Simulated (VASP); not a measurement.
A run of VASP 6.6.1:

Contents of INCAR:

```
PREC = Accurate ; ENCUT = 520
EDIFF = 1E-7 ; ISMEAR = -1
SIGMA = 0.34 ; LREAL = F
LASPH = T ; NELM = 100
ALGO = Normal ; ISIF = 2
LWAVE = F ; LCHARG = F
GGA = PE ; NBANDS = 26
```

The input KPOINTS:

```
regular mesh
0
Gamma
  12 12 12
```

POSCAR

```
GaP
1.0
    1.9430151755      1.1218003346      6.4308101003
   -1.9430151755      1.1218003346      6.4308101003
    0.0000000000     -2.2436006692      6.4308101003
Ga P
2 2
Direct
    0.4353720000      0.4353720000      0.4353720000
    0.5646280000      0.5646280000      0.5646280000
    0.0573890000      0.0573890000      0.0573890000
    0.9426110000      0.9426110000      0.9426110000
```

Potentials or basis: VASP PAW PBE potentials, release 64 (Ga_d, P).

Run with:

```bash
$ cat potpaw_PBE.64/Ga_d/POTCAR potpaw_PBE.64/P/POTCAR > POTCAR
$ mpirun -np 1 vasp_std > vasp.out
```

Hardware: 1 thread of Intel(R) Xeon(R) Platinum 8488C (Sapphire Rapids), with other jobs on the host.

**Question.** How long does it take, and how much memory?

**Answer.** Wall time 13 min on 1 thread of Intel(R) Xeon(R) Platinum 8488C (Sapphire Rapids), with other jobs on the host, peak memory 0.6 GiB. Counts: scf iterations 15, k points 189.
